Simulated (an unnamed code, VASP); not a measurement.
One calculation of Cs2Ga, two programs

File INCAR:

```
SYSTEM = Cs2Ga
ALGO = Normal ; EDIFF = 1E-7
EDIFFG = -0.04 ; ENCUT = 500
GGA = PE ; GGA_COMPAT = .False.
IBRION = 2 ; ISIF = 3
ISMEAR = 0 ; LASPH = .True.
LCHARG = .False. ; LREAL = .False.
LWAVE = .False. ; NELM = 120
NELMIN = 4 ; NSW = 90
PREC = Accurate ; SIGMA = 0.1
```

File KPOINTS:

```
k-points
0
Gamma
  6 6 4
  0 0 0
```

Contents of POSCAR:

```
Cs2Ga
1.0
    4.7737792829      0.0000000000      0.0000000000
   -2.3868896415      4.1342141311      0.0000000000
    0.0000000000      0.0000000000      5.1544128470
Cs Ga
2 1
Direct
    0.3333333333      0.6666666667      0.5000000000
    0.6666666667      0.3333333333      0.5000000000
    0.0000000000      0.0000000000      0.0000000000
```

Input for the unnamed code:

```yaml
crystal:
  lattice:
    - [4.7737792829, 0.0, 0.0]
    - [-2.3868896415, 4.1342141311, 0.0]
    - [0.0, 0.0, 5.154412847]
  atoms:
    - { symbol: Cs, position: [0.3333333333, 0.6666666667, 0.5] }
    - { symbol: Cs, position: [0.6666666667, 0.3333333333, 0.5] }
    - { symbol: Ga, position: [0.0, 0.0, 0.0] }
basis:
  ecutwfc: 420
kpoints:
  mp_grid: { grid: [6, 6, 4] }
hamiltonian:
  xc: pbe
scf:
  occupations: { method: gaussian, width: 0.1 }
  lower_state_search: "off"
output:
  forces: true
  stress: true
  eigenvalues: true
relax:
  adjacent_minimum: "off"
  f_tol: 0.04
  max_steps: 70
  cell: { stress_tol: 0.4 }
```

Alike in both runs: task relaxation of cell and atoms; functional PBE; k mesh 6 × 6 × 4; occupations gaussian, width 0.1 eV; no spin polarisation.

```csv
,VASP,unnamed code
version,VASP 6.6.1,unnamed code
potentials or method,"VASP PAW PBE potentials, release 64 (Cs_sv, Ga_d), cutoff 500 eV","scalar-relativistic, plane waves, PAW"
valence electrons in the cell,31,31
```

|  | VASP | unnamed code | unnamed code less VASP |
| --- | --- | --- | --- |
| gap on the k mesh at the Fermi level, each at its own relaxed structure (eV) | none | none | - |
| relaxed volume (Å³/atom) | 51.34 | 51.51 | +0.171 |
| relaxed length of the cell vector where the two differ most in proportion (Å) | 3.989 | 3.956 | -0.0335 |

A gap of «none» marks a metal or a gap that the smearing closes.

Neither program's run includes spin-orbit coupling. Noted on VASP's run: the volume moved by over 15 %.

Run times:

- unnamed code: 66 s of wall time on 1 thread of an Arm Neoverse V1, started by `dft run input.yaml --threads 1 --pin off --max-ram 2560MiB --backend cpu --events-out ev --progress --plain --runs-dir out`.

Each time is that of a single run on a shared host, so it is rough. The unnamed code's time covers its whole relaxation, of 15 steps. The unnamed code was a development build. These times show the scale of the cost.
